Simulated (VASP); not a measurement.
# Ti3C2 (P-6m2) in VASP: notebook

The runs below take Ti3C2 through single point, with PBEsol.

Everything below comes from runs of VASP 6.6.1. Logs are shortened: lines on timing, memory, paths and dates and some standing lists are left out, and cuts for length are marked.

## 1. The cell of the first run

It takes space group P-6m2 (No. 187, hexagonal). The conventional cell has a = 3.042 Å, b = 3.042 Å, c = 19.485 Å, α = 90.00°, β = 90.00°, γ = 120.00°. Within 2.7 Å of Ti (site symmetry 3m) lie 3 C at 2.05 Å. Ti (site symmetry 3m) has 3 C at 2.05 Å within 2.7 Å. Ti (site symmetry 3m) has 6 C at 2.18 Å and 12 Ti at 2.93 to 3.04 Å within 3.1 Å. Within 2.7 Å of C (site symmetry 3m) lie 6 Ti at 2.05 to 2.18 Å. Within 2.7 Å of C (site symmetry 3m) lie 6 Ti at 2.05 to 2.18 Å.

## 2. Single point, PBEsol (the distance across one plane changed)

Input file INCAR:

```
ALGO = Normal
EDIFF = 1E-7
ENCUT = 520
GGA = PS
ISIF = 2
ISMEAR = 0
LASPH = T
LCHARG = F
LREAL = F
LWAVE = F
NBANDS = 55
NELM = 100
PREC = Accurate
SIGMA = 0.15
```

Input file KPOINTS:

```
k-points
0
Gamma
  15 15 3
```

Input file POSCAR:

```
Ti3C2
1.0
   -3.0420899207      0.0000000000      0.0000000000
   -1.5210449603     -2.6345271519      0.0000000000
    0.0000000000      0.0000000000     19.4846493960
Ti C
6 4
Direct
    0.3333333333      0.3333333333      0.4566547071
    0.6666666667      0.6666666667      0.0721302260
    0.6666666667      0.6666666667      0.6969187362
    0.3333333333      0.3333333333      0.3123942551
    0.0000000000      0.0000000000      0.5767867216
    0.0000000000      0.0000000000      0.1922622405
    0.6666666667      0.6666666667      0.5109415592
    0.3333333333      0.3333333333      0.1264170781
    0.6666666667      0.6666666667      0.2581074029
    0.3333333333      0.3333333333      0.6426318840
```

Potentials or basis: VASP PAW PBE potentials, release 64 (Ti_sv, C).

Launch:

```console
$ cat potpaw_PBE.64/Ti_sv/POTCAR potpaw_PBE.64/C/POTCAR > POTCAR
$ mpirun -np 1 vasp_std > vasp.out
```

OUTCAR:

```text
EDIFF = 1E-7
   ENCUT = 520
   GGA = PS
   ISIF = 2
   ISMEAR = 0
   LASPH = T
   LREAL = F
   NELM = 100
   PREC = Accurate

 ion  position               nearest neighbor table
   1  0.333  0.333  0.457-   7 2.05   7 2.05   7 2.05   4 2.81
   2  0.667  0.667  0.072-   8 2.05   8 2.05   8 2.05
   3  0.667  0.667  0.697-  10 2.05  10 2.05  10 2.05
   4  0.333  0.333  0.312-   9 2.05   9 2.05   9 2.05   1 2.81
   5  0.000  0.000  0.577-  10 2.18   7 2.18  10 2.18   7 2.18  10 2.18   7 2.18
   6  0.000  0.000  0.192-   8 2.18   9 2.18   9 2.18   8 2.18   9 2.18   8 2.18
   7  0.667  0.667  0.511-   1 2.05   1 2.05   1 2.05   5 2.18   5 2.18   5 2.18
   8  0.333  0.333  0.126-   2 2.05   2 2.05   2 2.05   6 2.18   6 2.18   6 2.18
   9  0.667  0.667  0.258-   4 2.05   4 2.05   4 2.05   6 2.18   6 2.18   6 2.18
  10  0.333  0.333  0.643-   3 2.05   3 2.05   3 2.05   5 2.18   5 2.18   5 2.18

  LATTYP: Found a hexagonal cell.
 ALAT       =     3.0420899207
 C/A-ratio  =     6.4050208588

  Lattice vectors:

 A1 = (   1.5210449603,   2.6345271519,   0.0000000000)
 A2 = (  -3.0420899207,   0.0000000000,   0.0000000000)
 A3 = (   0.0000000000,   0.0000000000,  19.4846493960)

Analysis of symmetry for initial positions (statically):
=====================================================================
 Subroutine PRICEL returns:
 Original cell was already a primitive cell.

 Routine SETGRP: Setting up the symmetry group for a
 hexagonal supercell.

 Subroutine GETGRP returns: Found 12 space group operations
 (whereof  6 operations were pure point group operations)
 out of a pool of 24 trial point group operations.

The static configuration has the point symmetry C_3v.
 The point group associated with its full space group is D_3h.

Analysis of symmetry for dynamics (positions and initial velocities):
=====================================================================
 Subroutine PRICEL returns:
 Original cell was already a primitive cell.

 Routine SETGRP: Setting up the symmetry group for a
 hexagonal supercell.

 Subroutine GETGRP returns: Found 12 space group operations
 (whereof  6 operations were pure point group operations)
 out of a pool of 24 trial point group operations.

The dynamic configuration has the point symmetry C_3v.
 The point group associated with its full space group is D_3h.

 Subroutine INISYM returns: Found 12 space group operations
 (whereof  6 operations are pure point group operations),
 and found     1 'primitive' translations

----------------------------------------------------------------------------------------

                                     Primitive cell

  volume of cell :     156.1591

  direct lattice vectors                    reciprocal lattice vectors
    -3.042089921  0.000000000  0.000000000    -0.328721381  0.189787378  0.000000000
    -1.521044960 -2.634527152  0.000000000     0.000000000 -0.379574756  0.000000000
     0.000000000  0.000000000 19.484649396     0.000000000  0.000000000  0.051322453

  length of vectors
     3.042089921  3.042089921 19.484649396     0.379574756  0.379574756  0.051322453

  position of ions in fractional coordinates (direct lattice)
     0.333333333  0.333333333  0.456654707
     0.666666667  0.666666667  0.072130226
     0.666666667  0.666666667  0.696918736
     0.333333333  0.333333333  0.312394255
     0.000000000  0.000000000  0.576786722
     0.000000000  0.000000000  0.192262240
     0.666666667  0.666666667  0.510941559
     0.333333333  0.333333333  0.126417078
     0.666666667  0.666666667  0.258107403
     0.333333333  0.333333333  0.642631884

  ion indices of the primitive-cell ions
   primitive index   ion index
                 1           1
                 2           2
                 3           3
                 4           4
                 5           5
                 6           6
                 7           7
                 8           8
                 9           9
                10          10

----------------------------------------------------------------------------------------

 KPOINTS: k-points

Automatic generation of k-mesh.
 Grid dimensions read from file:
 generate k-points for:   15   15    3

 Generating k-lattice:

  Cartesian coordinates                     Fractional coordinates (reciprocal lattice)
    -0.021914759  0.012652492  0.000000000     0.066666667  0.000000000  0.000000000
     0.000000000 -0.025304984  0.000000000     0.000000000  0.066666667  0.000000000
     0.000000000  0.000000000  0.017107484     0.000000000  0.000000000  0.333333333

  Length of vectors
     0.025304984  0.025304984  0.017107484

  Shift w.r.t. Gamma in fractional coordinates (k-lattice)
     0.000000000  0.000000000  0.000000000

 Subroutine IBZKPT returns following result:
 ===========================================

 Found     54 irreducible k-points:

 Following reciprocal coordinates:
            Coordinates               Weight
  0.000000  0.000000  0.000000      1.000000
  0.066667 -0.000000  0.000000      6.000000
  0.133333 -0.000000  0.000000      6.000000
  0.200000 -0.000000  0.000000      6.000000
  0.266667 -0.000000  0.000000      6.000000
  0.333333 -0.000000  0.000000      6.000000
[... 16 lines left out ...]
 -0.466667  0.200000  0.000000     12.000000
 -0.400000  0.200000  0.000000      6.000000
 [... further k-points ...]
   k-points           NKPTS =     54   k-points in BZ     NKDIM =     54   number of bands    NBANDS=     55
   number of dos      NEDOS =    301   number of ions     NIONS =     10
   total plane-waves  NPLWV =  86400
   dimension x,y,z NGX =    24 NGY =   24 NGZ =  150
   dimension x,y,z NGXF=    48 NGYF=   48 NGZF=  300
   ions per type =               6   4
   NGX,Y,Z   is equivalent  to a cutoff of  13.12, 13.12, 12.80 a.u.
   NGXF,Y,Z  is equivalent  to a cutoff of  26.23, 26.23, 25.60 a.u.
 SYSTEM =  unknown system
   PREC   = accura    normal or accurate (medium, high low for compatibility)
   ISTART =      0    job   : 0-new  1-cont  2-samecut
   ICHARG =      2    charge: 1-file 2-atom 10-const
   ISPIN  =      1    spin polarized calculation?
   LNONCOLLINEAR =      F non collinear calculations
   LSORBIT =      F    spin-orbit coupling
   LASPH  =      T    aspherical Exc in radial PAW
   ENCUT  =  520.0 eV  38.22 Ry    6.18 a.u.   5.66  5.66 36.23*2*pi/ulx,y,z
   NELM   =    100;   NELMIN=  2; NELMDL= -5     # of ELM steps
   EDIFF  = 0.1E-06   stopping-criterion for ELM
   LREAL  =      F    real-space projection
   EDIFFG = 0.1E-05   stopping-criterion for IOM
   NSW    =      0    number of steps for IOM
   IBRION =     -1    ionic relax: 0-MD 1-quasi-New 2-CG
   NFREE  =      0    steps in history (QN), initial steepest desc. (CG)
   ISIF   =      2    stress and relaxation
   ISYM   =      2    0-nonsym 1-usesym 2-fastsym
   POTIM  = 0.5000    time-step for ionic-motion
   TEBEG  =    0.0;   TEEND  =   0.0 temperature during run
   PSTRESS=    0.0 pullay stress
   NELECT =      88.0000    total number of electrons
   NUPDOWN=      -1.0000    fix difference up-down
   EMIN   =  10.00;   EMAX   =-10.00  energy-range for DOS
   EFERMI =   0.00;   METHOD = LEGACY
   ISMEAR =     0;   SIGMA  =   0.15  broadening in eV -4-tet -1-fermi 0-gaus
   EFERMI_NEDOS =   21; number of points for ismear=-14 and -15
   IALGO  =     38    algorithm
   IMIX   =      4    mixing-type and parameters
     AMIX     =   0.40;   BMIX     =  1.00
     AMIX_MAG =   1.60;   BMIX_MAG =  1.00
  volume/ion in A,a.u.               =      15.62       105.38
  Fermi-wavevector in a.u.,A,eV,Ry     =   1.352218  2.555321 24.878153  1.828493
  Thomas-Fermi vector in A             =   2.479575
   LORBIT       =      0    0 simple, 1 ext, 2 COOP (PROOUT), +10 PAW based schemes
   GGA     = PS    functional components
   LHFCALC =     F    Hartree Fock is set to
   AEXX    =    0.0000 exact exchange contribution
   IVDW    =     0    specifies the selected vdW correction
   LEPSILON=     F    determine dielectric tensor
   LRPA    =     F    only Hartree local field effects (RPA)
 non-spin polarized calculation
 Gauss-broadening in eV      SIGMA  =   0.15
  energy-cutoff  :      520.00
  volume of cell :      156.16
 maximum number of plane-waves:      4233
   NGX = 11   NGY = 11   NGZ = 73

 number of electron      87.9999988 magnetization

 Free energy of the ion-electron system (eV)
  ---------------------------------------------------
  ext. energy  EPLUGINS =         0.00000000
  ---------------------------------------------------
  free energy    TOTEN  =       -94.56155896 eV

  energy without entropy =      -94.48223593  energy(sigma->0) =      -94.52189744

 E-fermi :   5.8091     XC(G=0): -10.1043

 val. band max:        5.8068340886   @ k =   0.4000   0.0667   0.0000
 cond. band min:       5.8512805506   @ k =  -0.4667   0.2000   0.0000
 fundamental gap:      0.0444464621
 Fermi energy:         5.8091377749

 k-point     1 :       0.0000    0.0000    0.0000
  band No.  band energies     occupation
      1     -50.8049      2.00000
      2     -50.8042      2.00000
      3     -50.7901      2.00000
      4     -50.7601      2.00000
      5     -50.5269      2.00000
      6     -50.5263      2.00000
[... 47 lines left out ...]
     54       7.4688      0.00000
     55       7.4701      0.00000

 k-point     2 :       0.0667   -0.0000    0.0000
  band No.  band energies     occupation
      1     -50.8024      2.00000
      2     -50.8017      2.00000
      3     -50.7877      2.00000
      4     -50.7577      2.00000
      5     -50.5248      2.00000
      6     -50.5243      2.00000
[... 47 lines left out ...]
     54       7.4565      0.00000
     55       7.5286      0.00000
[... 1216 lines left out ...]
     54       8.6606      0.00000
     55       8.7176      0.00000

 k-point    24 :      -0.4000    0.2000    0.0000
  band No.  band energies     occupation
      1     -50.7428      2.00000
      2     -50.7427      2.00000
      3     -50.7297      2.00000
      4     -50.6996      2.00000
      5     -50.4757      2.00000
      6     -50.4757      2.00000
[... 47 lines left out ...]
     54       8.6401      0.00000
     55       8.7333      0.00000

 [... further k-points ...]

------------------------ aborting loop because EDIFF is reached ----------------------------------------

  FORCE on cell =-STRESS in cart. coord.  units (eV):
  Direction    XX          YY          ZZ          XY          YZ          ZX
  --------------------------------------------------------------------------------------
  -------------------------------------------------------------------------------------
  Total        0.4733860      0.4733860     -0.5393456     -0.0000000     -0.0000000      0.0000000
  in kB        4.8568944      4.8568944     -5.5336334     -0.0000000     -0.0000000      0.0000000
  external PRESSURE =       1.3933851 kB  Pullay stress =       0.0000000 kB

 VOLUME and BASIS-vectors are now :
 -----------------------------------------------------------------------------
  energy-cutoff  :      520.00
  volume of cell :      156.16
      direct lattice vectors                 reciprocal lattice vectors
    -3.042089921  0.000000000  0.000000000    -0.328721381  0.189787378  0.000000000
    -1.521044960 -2.634527152  0.000000000     0.000000000 -0.379574756  0.000000000
     0.000000000  0.000000000 19.484649396     0.000000000  0.000000000  0.051322453

 POSITION                                       TOTAL-FORCE (eV/Angst)
 -----------------------------------------------------------------------------------
     -1.52104     -0.87818      8.89776        -0.000000      0.000000      0.071056
     -3.04209     -1.75635      1.40543        -0.000000      0.000000      0.337214
     -3.04209     -1.75635     13.57922         0.000000      0.000000     -0.337214
     -1.52104     -0.87818      6.08689        -0.000000      0.000000     -0.071056
      0.00000      0.00000     11.23849         0.000000     -0.000000     -0.012372
      0.00000      0.00000      3.74616         0.000000     -0.000000      0.012372
     -3.04209     -1.75635      9.95552         0.000000     -0.000000     -0.068669
     -1.52104     -0.87818      2.46319        -0.000000     -0.000000     -0.393456
     -3.04209     -1.75635      5.02913         0.000000     -0.000000      0.068669
     -1.52104     -0.87818     12.52146        -0.000000     -0.000000      0.393456
 -----------------------------------------------------------------------------------
    total drift:                                0.000000      0.000000     -0.000177

  FREE ENERGIE OF THE ION-ELECTRON SYSTEM (eV)
  ---------------------------------------------------
  free  energy   TOTEN  =       -94.5615589571 eV

  energy  without entropy=      -94.4822359297  energy(sigma->0) =      -94.52189744
```

Wall time 7 min (1 thread of Intel Xeon 6975P-C (Granite Rapids), shared host); peak memory 0.49 GiB.

Results:

```
Free energy            : -94.5616 eV
Pressure               : 0.1 GPa
Largest force          : 0.393 eV/Å
Band gap on the k mesh : zero (bands 44 and 45 overlap by 0.65 eV)
```

Forces in eV/Å, atoms in the order of the input:
```
Ti   0.000  0.000  0.071
Ti   0.000  0.000  0.337
Ti   0.000  0.000 -0.337
Ti   0.000  0.000 -0.071
Ti   0.000  0.000 -0.012
Ti   0.000  0.000  0.012
C    0.000  0.000 -0.069
C    0.000  0.000 -0.393
C    0.000  0.000  0.069
C    0.000  0.000  0.393
```

Caveat: the cell differs from its parent crystal (the distance across one plane changed); the PAW data sets were made with another functional, which shifts forces and pressure a little.

(Part 1 of 2 ends here.)

The gap in the log of VASP goes by the Fermi energy; the results here count the filled bands.